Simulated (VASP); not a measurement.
# CoSi2: single point with LDA

Crystal: CoSi2.

```
Co Si
1.0
     0.00000    2.67800    2.67800
     2.67800    0.00000    2.67800
     2.67800    2.67800    0.00000
Co Si
1 2
Direct
  0.00000 0.00000 0.00000
  0.25000 0.25000 0.25000
  0.75000 0.75000 0.75000
```

- Program: VASP 6.6.1
- Task: single point
- Functional: LDA
- Potentials or basis: VASP PAW LDA potentials, release 64 (Co, Si)
- Cutoff: 600 eV
- k mesh: 10 × 10 × 10
- Occupations: fermi-dirac, width 0.05 eV
- Spin: collinear spin, ferromagnetic start
- Starting moments: [2.0, 0.0, 0.0] μB
- Dipole correction: no
- Further INCAR settings: ALGO = Normal; EDIFF = 1e-06; NBANDS = 20

The pressure is -8.3 GPa and the net moment is 0.00 μB per cell. The valence electrons inside the program's atomic spheres are Co 8.88; Si 1.60.

Levels at points of the mesh, in eV from the Fermi level:
Spin up:
| k point | band 7 | band 8 | band 9 | band 10 | band 11 | band 12 |
| --- | --- | --- | --- | --- | --- | --- |
| (0.00, 0.00, 0.00) | 0.67 | 3.41 | 3.41 | 3.41 | 3.47 | 3.47 |
| (0.50, 0.00, 0.00) | -1.65 | -0.44 | -0.44 | 2.63 | 3.42 | 3.42 |
| (0.50, 0.50, 0.00) | -2.01 | -1.92 | -1.34 | 1.53 | 2.91 | 8.61 |
Spin down:
| k point | band 6 | band 7 | band 8 | band 9 | band 10 | band 11 | band 12 | band 13 |
| --- | --- | --- | --- | --- | --- | --- | --- | --- |
| (0.00, 0.00, 0.00) | -1.91 | 0.67 | 3.41 | 3.41 | 3.41 | 3.47 | 3.47 | 3.47 |
| (0.50, 0.00, 0.00) | -1.65 | -1.65 | -0.44 | -0.44 | 2.63 | 3.42 | 3.42 | 4.28 |
| (0.50, 0.50, 0.00) | -2.01 | -2.01 | -1.92 | -1.34 | 1.53 | 2.91 | 8.61 | 9.49 |

Run time: 86 s on 1 thread of Intel Xeon 8481C, with other jobs on the host, peak memory 0.2 GiB.

Caveat: the cell stands under tension; the moments typed at the start vanished in this run.
